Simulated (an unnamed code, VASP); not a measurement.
## InGa3P4: VASP beside the unnamed code

```
In Ga P
1.0
    -2.62158    2.62158    5.33030
     2.62158   -2.62158    5.33030
     2.62158    2.62158   -5.33030
In Ga P
1 3 4
Direct
  0.00000 0.00000 0.00000
  0.75000 0.25000 0.50000
  0.25000 0.75000 0.50000
  0.50000 0.50000 0.00000
  0.50000 0.00000 0.50000
  0.00000 0.50000 0.50000
  0.26791 0.26791 0.00000
  0.73209 0.73209 0.00000
```

Alike in both runs: task relaxation of cell and atoms; functional PBE; k mesh 6 × 6 × 6; occupations gaussian, width 0.1 eV; no spin polarisation.

```csv
,VASP,unnamed code
version,VASP 6.6.1,unnamed code
potentials or method,"VASP PAW PBE potentials, release 64 (In_d, Ga_d, P)","scalar-relativistic, plane waves, PAW"
plane-wave cutoff (eV),600,420
valence electrons in the cell,72,72
```

The unnamed code gave:

* gap on the k mesh at the Fermi level, each at its own relaxed structure (eV): none
* relaxed volume (Å³/atom): 18.33
* relaxed length of the cell vector where the two differ most in proportion (Å): 6.449

Estimate VASP's values.

gap on the k mesh at the Fermi level, each at its own relaxed structure (eV): none; relaxed volume (Å³/atom): 18.30; relaxed length of the cell vector where the two differ most in proportion (Å): 6.451.

A gap of «none» marks a metal or a gap that the smearing closes.

Time and hardware:

- unnamed code: 93 s of wall time on 1 thread of an Intel Xeon at 2.5 GHz (Skylake/Cascade Lake), started by `dft run input.yaml --threads 1 --pin off --max-ram 2560MiB --backend cpu --events-out ev --progress --plain --runs-dir out`.

Each run was timed once on a shared host, so it is rough. The unnamed code's time covers its whole relaxation, of 4 steps. The unnamed code was a development build. These times show the scale of the cost.
